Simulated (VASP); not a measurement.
# Ga15H2N16 (a cell with a defect) in VASP: a series of runs, part 2 of 2

VASP 6.6.1.

## 3. Single point, PBE, collinear spin

File INCAR:

```
ALGO = Normal ; EDIFF = 1E-7
ENCUT = 520 ; GGA = PE
ISIF = 2 ; ISMEAR = 0
ISPIN = 2 ; LASPH = True
LCHARG = False ; LORBIT = 11
LREAL = Auto ; LWAVE = False
MAGMOM = 0 0 0 0 0 0 0 0 0 0 0 0 0 0 0 0 0.01 0.04 0 0 0.01 0 0 0 0 0.05 0.46 0.18 0.03 0.04 0 0 0 ; NBANDS = 164
NELM = 150 ; NUPDOWN = 1.0
PREC = Accurate ; SIGMA = 0.01
```

File KPOINTS:

```
Automatic mesh
0
Gamma
  1 1 1
  0.25 0.25 0.25
```

File POSCAR:

```
Ga15H2N16
1.0
    6.4372426918      0.0000000000      0.0000000000
   -3.2186213459      5.5748157015      0.0000000000
    0.0000000000      0.0000000000     10.4870679887
Ga N H
15 16 2
Direct
    0.3342927364      0.1631865852      0.2474250387
    0.1678846894      0.3385579811      0.5000857606
    0.3335076015      0.1651596844      0.7485287046
    0.1659716194      0.3342776524      0.9991143714
    0.3347379355      0.6643197055      0.2496398860
    0.1603362234      0.8278414418      0.5002889812
    0.3358947818      0.6669892064      0.7500688479
    0.1654494077      0.8331500566      1.0001978480
    0.8343789920      0.1627129498      0.2467121508
    0.8363619347      0.1644527605      0.7480878392
    0.6659440998      0.3341277227      0.9988533230
    0.8331897294      0.6596227233      0.2540330818
    0.6652900291      0.8248934280      0.5000410951
    0.8371624738      0.6687402128      0.7484084708
    0.6653036924      0.8320658022      0.9997149956
    0.3217567149      0.1635438711      0.4358130201
    0.1678871974      0.3311663678      0.1875268317
    0.3321394103      0.1666356764      0.9388113316
    0.1690414184      0.3339799387      0.6881830517
    0.3336134965      0.6683601232      0.4384381243
    0.1665806256      0.8293281330      0.1885798212
    0.3328490424      0.6668737800      0.9385213580
    0.1695112449      0.8335970347      0.6893074651
    0.8401886733      0.1606863564      0.4356373701
    0.6673823740      0.3295286765      0.1879668442
    0.8322867571      0.1656100910      0.9386010522
    0.6699292520      0.3343264834      0.7033934076
    0.8361787995      0.6731043130      0.4383663950
    0.6677715852      0.8291413001      0.1882327299
    0.8336167255      0.6677971525      0.9387574676
    0.6679301232      0.8327977751      0.6886114748
    0.4977434034      0.2726700906      0.4664415794
    0.7644331258      0.2594951729      0.4667480074
```

Potentials or basis: VASP PAW PBE potentials, release 64 (Ga_d, N, H).

Command:

```sh
$ cat potpaw_PBE.64/Ga_d/POTCAR potpaw_PBE.64/N/POTCAR potpaw_PBE.64/H/POTCAR > POTCAR
$ mpirun -np 1 vasp_std > vasp.out
```

OUTCAR:

```text
EDIFF = 1E-7
   ENCUT = 520
   GGA = PE
   ISIF = 2
   ISMEAR = 0
   ISPIN = 2
   LASPH = True
   LORBIT = 11
   LREAL = Auto
   NELM = 150
   NUPDOWN = 1.0
   PREC = Accurate

 ion  position               nearest neighbor table
   1  0.334  0.163  0.247-  25 1.96  21 1.96  17 1.97  16 1.98
   2  0.168  0.339  0.500-  20 1.95  24 1.95  16 1.95  19 1.97
   3  0.334  0.165  0.749-  27 1.93  23 1.95  19 1.96  18 2.00
   4  0.166  0.334  0.999-  22 1.96  18 1.97  26 1.97  17 1.98
   5  0.335  0.664  0.250-  21 1.96  29 1.97  17 1.97  20 1.98
   6  0.160  0.828  0.500-  28 1.92  20 1.97  23 1.98  16 1.99
[... 18 lines left out ...]
  25  0.667  0.330  0.188-   1 1.96   9 1.96  12 1.97  11 1.98
  26  0.832  0.166  0.939-   4 1.97  15 1.97  11 1.97  10 2.00
  27  0.670  0.334  0.703-  14 1.92  10 1.93   3 1.93
  28  0.836  0.673  0.438-  13 1.91   6 1.92  12 1.93
  29  0.668  0.829  0.188-   9 1.96   5 1.97  15 1.98  12 1.99
  30  0.834  0.668  0.939-   8 1.96  15 1.96  11 1.96  14 2.00
  31  0.668  0.833  0.689-  10 1.95   7 1.96  14 1.96  13 1.98
  32  0.498  0.273  0.466-  16 1.04
  33  0.764  0.259  0.467-  24 1.03

  LATTYP: Found a hexagonal cell.
 ALAT       =     6.4372426918
 C/A-ratio  =     1.6291242215

  Lattice vectors:

 A1 = (   6.4372426918,   0.0000000000,   0.0000000000)
 A2 = (  -3.2186213459,   5.5748157015,   0.0000000000)
 A3 = (   0.0000000000,   0.0000000000,  10.4870679887)

Analysis of symmetry for initial positions (statically):
=====================================================================
 Subroutine PRICEL returns:
 Original cell was already a primitive cell.

 Routine SETGRP: Setting up the symmetry group for a
 hexagonal supercell.

 Subroutine GETGRP returns: Found  1 space group operations
 (whereof  1 operations were pure point group operations)
 out of a pool of 24 trial point group operations.

The static configuration has the point symmetry C_1 .

Analysis of symmetry for dynamics (positions and initial velocities):
=====================================================================
 Subroutine PRICEL returns:
 Original cell was already a primitive cell.

 Routine SETGRP: Setting up the symmetry group for a
 hexagonal supercell.

 Subroutine GETGRP returns: Found  1 space group operations
 (whereof  1 operations were pure point group operations)
 out of a pool of 24 trial point group operations.

The dynamic configuration has the point symmetry C_1 .

Analysis of structural, dynamic, and magnetic symmetry:
=====================================================================
 Subroutine PRICEL returns:
 Original cell was already a primitive cell.

 Routine SETGRP: Setting up the symmetry group for a
 hexagonal supercell.

 Subroutine GETGRP returns: Found  1 space group operations
 (whereof  1 operations were pure point group operations)
 out of a pool of 24 trial point group operations.

The overall configuration has the point symmetry C_1 .

 Subroutine INISYM returns: Found  1 space group operations
 (whereof  1 operations are pure point group operations),
 and found     1 'primitive' translations

[... 144 lines left out ...]
   ISYM   =      2    0-nonsym 1-usesym 2-fastsym
   POTIM  = 0.5000    time-step for ionic-motion
   TEBEG  =    0.0;   TEEND  =   0.0 temperature during run
   PSTRESS=    0.0 pullay stress
   NELECT =     277.0000    total number of electrons
   NUPDOWN=       1.0000    fix difference up-down
   EMIN   =  10.00;   EMAX   =-10.00  energy-range for DOS
   EFERMI =   0.00;   METHOD = LEGACY
   ISMEAR =     0;   SIGMA  =   0.01  broadening in eV -4-tet -1-fermi 0-gaus
   EFERMI_NEDOS =   21; number of points for ismear=-14 and -15
   IALGO  =     38    algorithm
   IMIX   =      4    mixing-type and parameters
     AMIX     =   0.40;   BMIX     =  1.00
     AMIX_MAG =   1.60;   BMIX_MAG =  1.00
  volume/ion in A,a.u.               =      11.40        76.96
  Fermi-wavevector in a.u.,A,eV,Ry     =   1.478109  2.793222 29.726111  2.184808
  Thomas-Fermi vector in A             =   2.592431
   LORBIT       =     11    0 simple, 1 ext, 2 COOP (PROOUT), +10 PAW based schemes
   GGA     = PE    functional components
   LHFCALC =     F    Hartree Fock is set to
   AEXX    =    0.0000 exact exchange contribution
   IVDW    =     0    specifies the selected vdW correction
   LEPSILON=     F    determine dielectric tensor
   LRPA    =     F    only Hartree local field effects (RPA)
 spin polarized calculation
 Gauss-broadening in eV      SIGMA  =   0.01
  energy-cutoff  :      520.00
  volume of cell :      376.34
 maximum number of plane-waves:     10144
   NGX = 23   NGY = 23   NGZ = 39

 number of electron     276.9999922 magnetization       1.0000000

 Free energy of the ion-electron system (eV)
  ---------------------------------------------------
  ext. energy  EPLUGINS =         0.00000000
  ---------------------------------------------------
  free energy    TOTEN  =      -199.74604564 eV

  energy without entropy =     -199.74604564  energy(sigma->0) =     -199.74604564

 E-fermi :   4.5323     XC(G=0): -11.3270

 val. band max:        4.4188616832   @ k =   0.5000  -0.2500   0.2500
 cond. band min:       4.8211172673   @ k =  -0.2500  -0.2500   0.2500
 fundamental gap:      0.4022555841
 Fermi energy:         4.3044431660

 spin component 1

 k-point     1 :       0.2500    0.2500    0.2500
  band No.  band energies     occupation
      1     -11.1324      1.00000
      2     -10.8422      1.00000
      3     -10.7062      1.00000
      4     -10.5165      1.00000
      5     -10.4590      1.00000
      6     -10.4455      1.00000
[... 907 lines left out ...]
    149      10.5806      0.00000
    150      10.6561      0.00000
 Fermi energy:         4.5322818477

 spin component 2

 k-point     1 :       0.2500    0.2500    0.2500
  band No.  band energies     occupation
      1     -11.1188      1.00000
      2     -10.8338      1.00000
      3     -10.6695      1.00000
      4     -10.5019      1.00000
      5     -10.4427      1.00000
      6     -10.3928      1.00000
[... 907 lines left out ...]
    149      10.6086      0.00000
    150      10.6944      0.00000
 [bands above 150 left out]

------------------------ aborting loop because EDIFF is reached ----------------------------------------

  FORCE on cell =-STRESS in cart. coord.  units (eV):
  Direction    XX          YY          ZZ          XY          YZ          ZX
  --------------------------------------------------------------------------------------
  -------------------------------------------------------------------------------------
  Total       -0.4271281     -2.7487003      2.9649043     -0.3661134      1.0445350     -0.1142737
  in kB       -1.8183784    -11.7018222     12.6222500     -1.5586252      4.4468152     -0.4864884
  external PRESSURE =      -0.2993169 kB  Pullay stress =       0.0000000 kB

 VOLUME and BASIS-vectors are now :
 -----------------------------------------------------------------------------
  energy-cutoff  :      520.00
  volume of cell :      376.34
      direct lattice vectors                 reciprocal lattice vectors
     6.437242692  0.000000000  0.000000000     0.155346015  0.089689064  0.000000000
    -3.218621346  5.574815702  0.000000000     0.000000000  0.179378127  0.000000000
     0.000000000  0.000000000 10.487067989     0.000000000  0.000000000  0.095355537

 POSITION                                       TOTAL-FORCE (eV/Angst)
 -----------------------------------------------------------------------------------
      1.62669      0.90974      2.59476        -0.052288      0.032880     -0.066291
     -0.00898      1.88740      5.24443         0.004911      0.008657      0.023464
      1.61528      0.92073      7.84987        -0.065577      0.034148     -0.001704
     -0.00751      1.86354     10.47778         0.032391     -0.030768     -0.001244
      0.01660      3.70346      2.61799        -0.007637      0.036397     -0.019837
     -1.63238      4.61506      5.24656         0.044423     -0.086090      0.018544
[... 25 lines left out ...]
      2.32647      1.52009      4.89160        -0.118964     -0.193459     -0.030463
      4.08562      1.44664      4.89482        -0.102483      0.114027      0.042860
 -----------------------------------------------------------------------------------
    total drift:                               -0.000362      0.001269      0.002904

  FREE ENERGIE OF THE ION-ELECTRON SYSTEM (eV)
  ---------------------------------------------------
  free  energy   TOTEN  =      -199.7460456450 eV

  energy  without entropy=     -199.7460456450  energy(sigma->0) =     -199.74604564

 total charge

# of ion       s       p       d       tot
------------------------------------------
    1        0.792   0.864  10.160  11.816
    2        0.794   0.880  10.166  11.840
    3        0.795   0.872  10.163  11.830
    4        0.793   0.864  10.162  11.819
    5        0.792   0.859  10.160  11.810
    6        0.791   0.864  10.162  11.816
[... 25 lines left out ...]
   32        0.610   0.083   0.000   0.692
   33        0.622   0.087   0.000   0.709
--------------------------------------------------
tot         32.914  52.898 152.433 238.245

 magnetization (x)

# of ion       s       p       d       tot
------------------------------------------
    1       -0.000   0.001   0.000   0.001
    2       -0.000  -0.000   0.000  -0.000
    3       -0.004  -0.005   0.008  -0.000
    4       -0.001   0.002   0.002   0.003
    5       -0.000  -0.000   0.001   0.000
    6       -0.001  -0.002   0.003  -0.000
[... 25 lines left out ...]
   32        0.000  -0.000   0.000   0.000
   33        0.000  -0.000   0.000   0.000
--------------------------------------------------
tot          0.009   0.665   0.041   0.715
```

Wall time 47 min (1 thread of Intel Xeon Platinum 8259CL at 2.50GHz (Skylake/Cascade Lake), shared host); peak memory 0.86 GiB.

Results:

```yaml
Free_energy: -199.7460 eV
Pressure: 0.0 GPa
Largest_force: 0.229 eV/Å
Net_moment: 1.00 μB per cell
Site_moments: Ga +0.00, -0.00, +0.01 (each value once); N +0.01, +0.04, +0.00, -0.00, +0.39, +0.16, +0.03 (each value once); H +0.00 μB
Valence_electrons_inside_the_program's_atomic_spheres: Ga 11.82, 11.84, 11.83, 11.81 (each value once); N 3.81, 3.72, 3.71, 3.82, 3.65, 3.67 (each value once); H 0.69, 0.71
```

Forces on the atoms (eV/Å):
```
Ga  -0.052  0.033 -0.066
Ga   0.005  0.009  0.023
Ga  -0.066  0.034 -0.002
Ga   0.032 -0.031 -0.001
Ga  -0.008  0.036 -0.020
Ga   0.044 -0.086  0.019
Ga  -0.045  0.017  0.007
Ga   0.070 -0.040 -0.017
Ga  -0.055  0.007  0.005
Ga  -0.005  0.003  0.049
Ga   0.079 -0.030  0.005
Ga  -0.099  0.039 -0.005
Ga   0.022 -0.001  0.003
Ga  -0.076  0.040 -0.021
Ga   0.052 -0.005  0.038
N    0.165  0.132  0.064
N    0.008  0.005  0.006
N    0.004 -0.019 -0.020
N    0.008 -0.007  0.013
N   -0.009  0.012  0.000
N   -0.009  0.025 -0.007
N   -0.020 -0.002 -0.012
N    0.005  0.008 -0.071
N    0.093 -0.117 -0.039
N   -0.028 -0.013  0.010
N    0.032  0.031 -0.016
N   -0.036  0.010  0.005
N    0.112  0.034  0.009
N   -0.017 -0.031  0.008
N    0.003 -0.017 -0.014
N    0.009  0.001  0.036
H   -0.119 -0.193 -0.030
H   -0.102  0.114  0.043
```

Caveat: the k points lie up to 0.56 Å⁻¹ apart; the total moment is fixed, so each spin has its own Fermi level and the state may be an excited one.
